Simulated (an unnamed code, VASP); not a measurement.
**Two plane-wave programs on Hf3N2**

```
CELL_PARAMETERS angstrom
1.59667 1.02348 7.28324
-1.59667 1.02348 7.28324
0.00000 -1.73306 7.24570
ATOMIC_POSITIONS crystal
Hf 0.77337 0.77337 0.79029
Hf 0.22663 0.22663 0.20971
Hf 0.00000 0.00000 0.00000
N 0.61329 0.61329 0.60438
N 0.38671 0.38671 0.39562
```

Change from the starting cell: strain along c alone, the other axes held, atoms relaxed: -6.0 %.

Alike in both runs: functional PBEsol; k mesh 12 × 12 × 12; occupations gaussian, width 0.1 eV; no spin polarisation.

The unnamed code relaxed the structure, and its values are those at the end. VASP's run is a single point on that final structure, the one shown.

|  | VASP | unnamed code |
| --- | --- | --- |
| version | VASP 6.6.1 | unnamed code |
| potentials or method | VASP PAW PBE potentials, release 64 (Hf_pv, N), cutoff 520 eV | scalar-relativistic, plane waves, PAW |
| valence electrons in the cell | 40 | 88 |

```tsv
	VASP	unnamed code	unnamed code less VASP
gap on the k mesh at the Fermi level (eV)	none	none	-
pressure (GPa)	14.6	15.9	+1.30
rms of the force components (eV/Å)	0.031	0.000	-0.0306
```

VASP's potentials were made for PBE, not for PBEsol. A gap of «none» marks a metal or a gap that the smearing closes. With one functional, cell and mesh, what is left measures potentials, basis and numerics. VASP's potentials hold 40 valence electrons a cell and the unnamed code's 88, so a difference there can come from the potentials and not from the codes. The unnamed code's warnings: stress scf threshold loose.

Neither program's run includes spin-orbit coupling.

How long it took:

- unnamed code: 273 s of wall time on 1 thread of an Intel Xeon 6975P-C (Granite Rapids), started by `dft run input.yaml --threads 1 --pin off --max-ram 2560MiB --backend cpu --events-out ev --progress --plain --runs-dir out`.

Each run was timed once on a shared host, so it is rough. The unnamed code's time covers its whole relaxation, of 5 steps. The unnamed code was a development build. These times show the scale of the cost.
